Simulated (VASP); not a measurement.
Crystal: HBr.

```
CELL_PARAMETERS angstrom
0.00000 2.82000 3.03150
2.77750 0.00000 3.03150
2.77750 2.82000 0.00000
ATOMIC_POSITIONS crystal
H 0.00000 0.00000 0.00000
Br 0.50000 0.50000 0.50000
```

| Item | Value |
| --- | --- |
| Program | VASP 6.6.1 |
| Task | relaxation of cell and atoms |
| Functional | PBEsol |
| Potentials or basis | VASP PAW PBE potentials, release 64 (H, Br) |
| Cutoff | 600 eV |
| k mesh | 9 × 9 × 9 |
| Occupations | fermi-dirac, width 0.02 eV |
| Spin | no spin polarisation |

At the start: pressure -8.5 GPa; volume 23.74 Å³/atom.

Problem. How do energy, volume and symmetry change on relaxing?

Solution. Over 38 steps the energy falls by 1116.9 meV/atom and the volume is 23.44 Å³/atom (-1.3 %); space group Fmmm (No. 69, to 0.1 Å) before, I4/mmm (No. 139, to 0.1 Å).

Step by step:
```
step  energy change (eV)  largest force (eV/Å)  pressure (GPa)  volume (Å³)
   1              0.0000                0.0000           -8.49        47.49
   2             -0.4874                0.0000           -8.69        39.33
   3             -0.5632                0.0000           31.55        20.38
   4             -0.9239                0.0000           -5.26        31.38
   5             -1.0262                0.0000            5.85        25.12
   6             -1.0422                0.0000            0.06        27.28
   7             -1.0454                0.0000            1.28        26.75
   8             -1.1298                0.0000            2.91        26.47
   9             -1.2648                0.0000           15.66        25.13
  10             -1.2680                0.0000           10.36        25.59
  11             -1.2750                0.0000           12.81        25.37
  12             -1.2918                0.0000           13.15        25.44
  13             -1.3361                0.0000           14.85        25.64
  14             -1.3756                0.0000           18.77        25.97
  15             -1.4696                0.0000           17.64        26.59
  16             -1.6867                0.0000           14.21        28.45
  17             -1.8141                0.0000           13.27        32.14
  18             -1.9785                0.0000            7.94        33.91
  19             -2.0958                0.0000            1.77        36.92
  20             -2.1019                0.0000            0.56        37.71
  21             -2.1021                0.0000            0.34        37.87
  22             -2.1135                0.0000            0.34        38.18
  23             -2.1468                0.0000            0.37        39.08
  24             -2.2002                0.0000            0.73        40.83
  25             -2.2020                0.0000            2.67        44.14
  26             -2.2172                0.0000            1.71        42.80
  27             -2.2296                0.0000            0.70        44.39
  28             -2.2325                0.0000           -0.39        46.48
  29             -2.2330                0.0000           -0.15        45.95
  30             -2.2330                0.0000           -0.12        45.87
  31             -2.2330                0.0000           -0.09        45.81
  32             -2.2333                0.0000           -0.03        45.96
  33             -2.2336                0.0000            0.09        46.41
  34             -2.2337                0.0000            0.11        46.45
  35             -2.2338                0.0000            0.01        46.78
  36             -2.2337                0.0000           -0.04        46.92
  37             -2.2338                0.0000            0.01        46.82
  38             -2.2338                0.0000           -0.01        46.88
```

Final structure:
```cif
data_structure
_symmetry_space_group_name_H-M 'P 1'
_symmetry_Int_Tables_number 1
_cell_length_a 5.2945
_cell_length_b 4.1177
_cell_length_c 4.0829
_cell_angle_alpha 80.423
_cell_angle_beta 50.076
_cell_angle_gamma 49.501
_cell_volume 46.88
loop_
_atom_site_label
_atom_site_type_symbol
_atom_site_fract_x
_atom_site_fract_y
_atom_site_fract_z
_atom_site_occupancy
H1 H 0.00000 0.00000 0.00000 1
Br1 Br 0.50000 0.50000 0.50000 1
```

Caveat: a cell axis changed by over 15 % at a fixed basis, so the end point is rough; the PAW data sets were made with another functional, which shifts forces and pressure a little.

Cost: the PBEsol cell relaxation behind this (2 atoms in its input) took 10 min on one MPI rank of Intel Xeon Platinum 8488C (Sapphire Rapids). Launch command: `mpirun -np 1 vasp_std > vasp.out`. The host was shared with other jobs.
